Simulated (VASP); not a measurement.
CdTe:

```
Cd Te
1.0
     0.00000    3.28211    3.28211
     3.28211    0.00000    3.28211
     3.28211    3.28211    0.00000
Cd Te
1 1
Cartesian
  0.0000 0.0000 0.0000
  4.9232 4.9232 4.9232
```

* Program: VASP 6.6.1
* Task: relaxation of cell and atoms
* Functional: LDA
* Potentials or basis: VASP PAW LDA potentials, release 64 (Cd, Te)
* Cutoff: 500 eV
* k mesh: 10 × 10 × 10
* Occupations: gaussian, width 0.02 eV
* Spin: no spin polarisation

At the start: pressure -2.6 GPa; volume 35.36 Å³/atom.

Problem. Where does the relaxation end?

Solution. Over 3 steps the energy falls by 19.5 meV/atom and the volume is 33.09 Å³/atom (-6.4 %); space group F-43m (No. 216, to 0.1 Å) before and after.

Step by step:
| step | energy change (eV) | largest force (eV/Å) | pressure (GPa) | volume (Å³) |
| --- | --- | --- | --- | --- |
| 1 | 0.0000 | 0.0000 | -2.60 | 70.71 |
| 2 | -0.0359 | 0.0000 | 0.87 | 64.99 |
| 3 | -0.0391 | 0.0000 | 0.00 | 66.18 |

Final structure:
```
Cd Te
1.0
     0.00000    3.21049    3.21049
     3.21049    0.00000    3.21049
     3.21049    3.21049    0.00000
Cd Te
1 1
Direct
  0.00000 0.00000 0.00000
  0.75000 0.75000 0.75000
```

Timing: the LDA cell relaxation behind this (2 atoms in its input) took 1.9 min (wall time) on one MPI rank of AMD EPYC (Zen 4). The command was `mpirun -np 1 vasp_std > vasp.out`. The host was shared with other jobs.
